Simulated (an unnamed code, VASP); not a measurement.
Zn in VASP and in the unnamed code

Contents of INCAR:

```
PREC = Accurate
ENCUT = 520
EDIFF = 1E-6
ISMEAR = 0
SIGMA = 0.15
LREAL = F
LASPH = T
NELM = 100
ALGO = Fast
ISIF = 2
LWAVE = F
LCHARG = F
GGA = CA
NBANDS = 12
```

Contents of KPOINTS:

```
Automatic mesh
0
Gamma
  22 22 22
```

Contents of POSCAR:

```
Zn
1.0
   -0.6952276590      1.6365773352      1.6365773352
    1.6365773352     -0.6952276590      1.6365773352
    1.6365773352      1.6365773352     -0.6952276590
Zn
1
Direct
    0.0000000000      0.0000000000      0.0000000000
```

Input for the unnamed code:

```yaml
crystal:
  lattice:
    - [-0.695227659, 1.6365773352, 1.6365773352]
    - [1.6365773352, -0.695227659, 1.6365773352]
    - [1.6365773352, 1.6365773352, -0.695227659]
  atoms:
    - { symbol: Zn, position: [0.0, 0.0, 0.0] }
basis:
  ecutwfc: 520.0
kpoints:
  mp_grid: { grid: [22, 22, 22] }
hamiltonian:
  xc: lda
  pseudopotentials: { kind: paw }
scf:
  occupations: { method: gaussian, width: 0.15 }
output:
  forces: true
  stress: true
  eigenvalues: true
```

Alike in both runs: task single point; functional LDA; k mesh 22 × 22 × 22; occupations gaussian, width 0.15 eV; no spin polarisation.

|  | VASP | unnamed code |
| --- | --- | --- |
| version | VASP 6.6.1 | unnamed code |
| potentials or method | VASP PAW LDA potentials, release 64 (Zn) | scalar-relativistic, plane waves, PAW |
| plane-wave cutoff (eV) | 520 | 520 |
| valence electrons in the cell | 12 | 12 |

The unnamed code gave:

| Quantity | Value |
| --- | --- |
| gap on the k mesh at the Fermi level (eV) | none |
| pressure (GPa) | 12.9 |
| traceless stress, the component that is largest in VASP (GPa) | 1.95 |

Problem. What did VASP give for the same quantities?

Solution. gap on the k mesh at the Fermi level (eV): none; pressure (GPa): 13.7; traceless stress, the component that is largest in VASP (GPa): 2.00.

LDA's correlation is that of Perdew and Zunger in VASP and of Perdew and Wang (1992) in the unnamed code. A gap of «none» marks a metal or a gap that the smearing closes.

Run times:

- unnamed code: 20 s of wall time on 1 thread of an Arm Neoverse N1, started by `dft run input.yaml --threads 1 --pin off --max-ram 2048MiB --backend cpu --events-out ev --progress --plain --runs-dir out`.

Each run was timed once on a host shared with other jobs, which can slow it. A time includes anything else that the run computed. The unnamed code was a development build. These times show the scale of the cost.
